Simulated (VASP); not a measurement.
## WBrCl3O: single point with PBE+D3(BJ)

Crystal: WBrCl3O.

```
W Br Cl O
1.0
     4.01653   -0.00178    0.01197
     1.99501    6.25125   -0.12126
     2.02532   -0.06919    5.85632
W Br Cl O
1 1 3 1
Direct
  0.01111 0.99765 0.99619
  0.80226 0.20282 0.34245
  0.01108 0.32137 0.81811
  0.15021 0.67520 0.17569
  0.34095 0.80495 0.67144
  0.56239 0.99802 0.99613
```

This cell differs from its parent crystal: ratio of the length along z to the lengths across it x 0.92, volume and fractional coordinates fixed.

```yaml
Program: VASP 6.6.1
Task: single point
Functional: PBE
Dispersion: D3(BJ)
Potentials_or_basis: VASP PAW PBE potentials, release 64 (W_sv, Br, Cl, O)
Cutoff: 520 eV
k_mesh: 8 × 6 × 6
Occupations: gaussian, width 0.05 eV
Spin: no spin polarisation
```

* Pressure: 0.2 GPa
* Largest force: 1.563 eV/Å
* Band gap on the k mesh: 1.55 eV
* Dispersion energy per atom: -0.213 eV

Forces in eV/Å, atoms in the order of the input:
```
W   -1.560  0.034  0.096
Br   0.154  0.241  1.138
Cl  -0.013 -0.278 -0.317
Cl  -0.012  0.264  0.323
Cl   0.172 -0.253 -1.220
O    1.258 -0.007 -0.021
```

Stress tensor (GPa, compression positive):
```
-4.68  0.00 -0.03
 0.00 -1.02  1.89
-0.03  1.89  6.35
```

Levels at points of the mesh, in eV from the valence-band top:
| k point | band 22 | band 23 | band 24 | band 25 | band 26 | band 27 |
| --- | --- | --- | --- | --- | --- | --- |
| (0.00, 0.00, 0.00) | -0.60 | -0.43 | 0.00 | 1.55 | 2.00 | 2.24 |
| (0.50, 0.00, 0.00) | -0.72 | -0.55 | -0.18 | 1.87 | 3.33 | 3.40 |
| (0.00, 0.50, 0.00) | -0.53 | -0.40 | -0.03 | 1.76 | 2.01 | 2.28 |
| (0.50, 0.50, 0.00) | -0.71 | -0.59 | -0.12 | 1.82 | 3.36 | 3.38 |
| (0.00, 0.00, 0.50) | -0.82 | -0.47 | -0.32 | 1.77 | 1.99 | 2.24 |
| (0.50, 0.00, 0.50) | -0.69 | -0.53 | -0.09 | 1.79 | 3.35 | 3.39 |
| (0.00, 0.50, 0.50) | -1.05 | -0.39 | -0.21 | 1.92 | 2.10 | 2.27 |
| (0.50, 0.50, 0.50) | -0.80 | -0.47 | -0.14 | 1.84 | 3.34 | 3.39 |

Run time: 14 min on 1 thread of Intel Xeon 8481C, with other jobs on the host, peak memory 0.77 GiB.

Caveat: the stress differs along the axes, from -5 to 6 GPa; spin-orbit coupling is left out, which moves the levels of the heavy elements; forces of over 1 eV/Å act on the atoms, so gaps and moduli don't describe the material at rest. A k mesh can miss the band edges.
